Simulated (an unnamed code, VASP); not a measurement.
## Two plane-wave programs on ZnSe

File INCAR:

```
SYSTEM = ZnSe
ALGO     = Normal         ! electronic algorithm
DIPOL    = 0.5 0.5 0.379
EDIFF    = 1E-6           ! SCF threshold, eV
ENCUT    = 400            ! plane-wave cutoff, eV
GGA      = PE             ! functional
GGA_COMPAT= .FALSE.      
IDIPOL   = 3            
ISIF     = 2              ! what is computed and relaxed
ISMEAR   = 0              ! smearing method
IVDW     = 12             ! dispersion correction
LASPH    = .TRUE.         ! aspherical terms in the spheres
LCHARG   = .FALSE.        ! write CHGCAR
LDIPOL   = .TRUE.       
LREAL    = .FALSE.        ! projectors in reciprocal space
LWAVE    = .FALSE.        ! write WAVECAR
NBANDS   = 26             ! bands
NELM     = 120            ! most SCF steps
NELMDL   = -8           
PREC     = Accurate       ! precision mode
SIGMA    = 0.05           ! smearing width, eV
```

The input KPOINTS:

```
k-points
0
G
  9 9 1
  0 0 0
```

The input POSCAR:

```
ZnSe
1.0
    4.0653987219      0.0000000000      0.0000000000
   -2.0326993610      3.5207385697      0.0000000000
    0.0000000000      0.0000000000     18.0124953652
Zn Se
2 2
Direct
    0.3333333333      0.6666666667      0.2640526804
    0.0000000000      1.0000000000      0.5086744052
    0.6666666667      0.3333333333      0.2498265737
    0.3333333333      0.6666666667      0.4944482984
```

Input for the unnamed code:

```yaml
crystal:
  lattice:
    - [4.0653987219, 0.0, 0.0]
    - [-2.032699361, 3.5207385697, 0.0]
    - [0.0, 0.0, 18.0124953652]
  atoms:
    - { symbol: Zn, position: [0.3333333333, 0.6666666667, 0.2640526804] }
    - { symbol: Se, position: [0.6666666667, 0.3333333333, 0.2498265737] }
    - { symbol: Zn, position: [0.0, 1.0, 0.5086744052] }
    - { symbol: Se, position: [0.3333333333, 0.6666666667, 0.4944482984] }
basis:
  ecutwfc: 420
kpoints:
  mp_grid: { grid: [9, 9, 1] }
hamiltonian:
  xc: pbe
  pseudopotentials: { kind: paw, paw: { folder: soft_1 } }
  dispersion: d3bj
scf:
  occupations: { method: gaussian, width: 0.05 }
output:
  forces: true
  eigenvalues: true
efield:
  axis: 3
  dipole_correction: true
  ramp_width: 0.04
```

Alike in both runs: task single point; functional PBE; dispersion D3(BJ); k mesh 9 × 9 × 1; occupations gaussian, width 0.05 eV; no spin polarisation.

|  | VASP | unnamed code |
| --- | --- | --- |
| version | VASP 6.6.1 | unnamed code |
| potentials or method | VASP PAW PBE potentials, release 64 (Zn, Se), cutoff 400 eV | scalar-relativistic, plane waves, PAW |
| valence electrons in the cell | 36 | 56 |

|  | VASP | unnamed code | unnamed code less VASP |
| --- | --- | --- | --- |
| gap on the k mesh at the Fermi level (eV) | 1.21 | 1.21 | -0.002 |
| least direct gap on the mesh (eV) | 1.21 | 1.21 | -0.002 |
| rms of the force components (eV/Å) | 0.045 | 0.044 | -0.0012 |

VASP's potentials hold 36 valence electrons a cell and the unnamed code's 56, so a difference there can come from the potentials and not from the codes.

How long it took:

- unnamed code: 6 s of wall time on 1 thread of an Intel Xeon 6975P-C (Granite Rapids), started by `dft run input.yaml --threads 1 --pin off --max-ram 3072MiB --backend cpu --events-out ev --progress --plain --runs-dir out`.

Each run was timed once on a shared host, so it is rough. A run may also have computed things that aren't shown. The unnamed code was a development build.
